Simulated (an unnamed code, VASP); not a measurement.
## RbNbTe2 in VASP and in the unnamed code

File INCAR:

```
SYSTEM = RbNbTe2
PREC     = Accurate       ! precision mode
ENCUT    = 600            ! plane-wave cutoff, eV
EDIFF    = 1E-6           ! SCF threshold, eV
ISMEAR   = 0              ! smearing method
SIGMA    = 0.02           ! smearing width, eV
LREAL    = .FALSE.        ! projectors in reciprocal space
LASPH    = .TRUE.         ! aspherical terms in the spheres
NELM     = 80             ! most SCF steps
ALGO     = Normal         ! electronic algorithm
ISIF     = 3              ! what is computed and relaxed
LWAVE    = .FALSE.        ! write WAVECAR
LCHARG   = .FALSE.        ! write CHGCAR
GGA      = PE             ! functional
IBRION   = 2              ! ionic algorithm
NSW      = 100            ! ionic steps
EDIFFG   = -0.01          ! ionic threshold
```

File KPOINTS:

```
Automatic mesh
0
G
  12 12 4
  0 0 0
```

Contents of POSCAR:

```
RbNbTe2
1.0
    3.8931243000      0.0000000000      0.0000000000
   -1.9465622000      3.3715446000      0.0000000000
    0.0000000000      0.0000000000      9.1156520000
Rb Nb Te
1 1 2
Direct
    0.0000000000      0.0000000000      0.5000000000
    0.0000000000      0.0000000000      0.0000000000
    0.3333333000      0.6666667000      0.1909820000
    0.3333333000      0.6666667000      0.8090180000
```

Input for the unnamed code:

```yaml
crystal:
  lattice:
    - [3.8931243, 0.0, 0.0]
    - [-1.9465622, 3.3715446, 0.0]
    - [0.0, 0.0, 9.115652]
  atoms:
    - { symbol: Rb, position: [0.0, 0.0, 0.5] }
    - { symbol: Nb, position: [0.0, 0.0, 0.0] }
    - { symbol: Te, position: [0.3333333, 0.6666667, 0.190982] }
    - { symbol: Te, position: [0.3333333, 0.6666667, 0.809018] }
basis:
  ecutwfc: 420
kpoints:
  mp_grid: { grid: [12, 12, 4] }
hamiltonian:
  xc: pbe
scf:
  occupations: { method: gaussian, width: 0.02 }
output:
  forces: true
  stress: true
  eigenvalues: true
  write_density: true
  write_potential: true
  elf: true
  volumetric_format: npy
relax:
  adjacent_minimum: "off"
  f_tol: 0.01
  max_steps: 80
  cell: { stress_tol: 0.05 }
```

Alike in both runs: task relaxation of cell and atoms; functional PBE; k mesh 12 × 12 × 4; occupations gaussian, width 0.02 eV; no spin polarisation.

```csv
,VASP,unnamed code
version,VASP 6.6.1,unnamed code
potentials or method,"VASP PAW PBE potentials, release 64 (Rb_sv, Nb_sv, Te)","scalar-relativistic, plane waves, PAW"
plane-wave cutoff (eV),600,420
valence electrons in the cell,34,54
```

|  | VASP | unnamed code | unnamed code less VASP |
| --- | --- | --- | --- |
| gap on the k mesh at the Fermi level, each at its own relaxed structure (eV) | 0.60 | 0.60 | +0.001 |
| relaxed volume (Å³/atom) | 29.89 | 29.91 | +0.019 |
| relaxed length of the cell vector where the two differ most in proportion (Å) | 3.892 | 3.893 | +0.0010 |

VASP's potentials hold 34 valence electrons a cell and the unnamed code's 54, so a difference there can come from the potentials and not from the codes.

Spin-orbit coupling is off throughout.

Cost of the runs:

- unnamed code: 24 s of wall time on 1 thread of an Intel Xeon 6975P-C (Granite Rapids), started by `dft run input.yaml --threads 1 --pin off --max-ram 3072MiB --backend cpu --events-out ev --progress --plain --runs-dir out`.

Each time is that of a single run on a shared host, so it is rough. The unnamed code's time covers its whole relaxation, of 2 steps. The unnamed code was a development build.
